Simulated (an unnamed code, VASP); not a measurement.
HfN: VASP beside the unnamed code

The input INCAR:

```
  ALGO = Normal
  EDIFF = 1E-6
  ENCUT = 520
  ISIF = 2
  ISMEAR = 0
  LASPH = T
  LCHARG = F
  LREAL = F
  LWAVE = F
  NBANDS = 14
  NELM = 100
  PREC = Accurate
  SIGMA = 0.15
```

Contents of KPOINTS:

```
k-points
0
Gamma
  18 18 18
```

File POSCAR:

```
HfN
1.0
    0.0000000000      2.2786551929      2.2339756793
    2.2786551929      0.0000000000      2.2339756793
    2.2786551929      2.2786551929      0.0000000000
Hf N
1 1
Direct
    0.0000000000      0.0000000000      0.0000000000
    0.5000000000      0.5000000000      0.5000000000
```

Input for the unnamed code:

```yaml
crystal:
  lattice:
    - [0.0, 2.2786551929, 2.2339756793]
    - [2.2786551929, 0.0, 2.2339756793]
    - [2.2786551929, 2.2786551929, 0.0]
  atoms:
    - { symbol: Hf, position: [0.0, 0.0, 0.0] }
    - { symbol: "N", position: [0.5, 0.5, 0.5] }
basis:
  ecutwfc: 520.0
kpoints:
  mp_grid: { grid: [18, 18, 18] }
hamiltonian:
  xc: lda
  pseudopotentials: { kind: paw, paw: { folder: soft_1 } }
scf:
  occupations: { method: gaussian, width: 0.15 }
output:
  forces: true
  stress: true
  eigenvalues: true
```

Change from the starting cell: mode 4 frozen in at +0.000 Å, equal normal strain along x and y +0.0200.

Alike in both runs: task single point; functional LDA; k mesh 18 × 18 × 18; occupations gaussian, width 0.15 eV; no spin polarisation.

```csv
,VASP,unnamed code
version,VASP 6.6.1,unnamed code
potentials or method,"VASP PAW LDA potentials, release 64 (Hf_pv, N), cutoff 520 eV","scalar-relativistic, plane waves, PAW"
valence electrons in the cell,15,31
```

```csv
,VASP,unnamed code,unnamed code less VASP
gap on the k mesh at the Fermi level (eV),none,none,-
pressure (GPa),-11.9,-10.7,+1.23
"traceless stress, the component that is largest in VASP (GPa)",6.09,6.09,-0.005
```

LDA's correlation is that of Perdew and Zunger in VASP and of Perdew and Wang (1992) in the unnamed code. A gap of «none» marks a metal or a gap that the smearing closes. VASP's potentials hold 15 valence electrons a cell and the unnamed code's 31, so a difference there can come from the potentials and not from the codes.

Neither program's run includes spin-orbit coupling.

How long it took:

- unnamed code: 27 s of wall time on 1 thread of an Arm Neoverse N1, started by `dft run input.yaml --threads 1 --pin off --max-ram 2048MiB --backend cpu --events-out ev --progress --plain --runs-dir out`.

Each run was timed once on a host shared with other jobs, which can slow it. A run may also have computed things that aren't shown. The unnamed code was a development build.
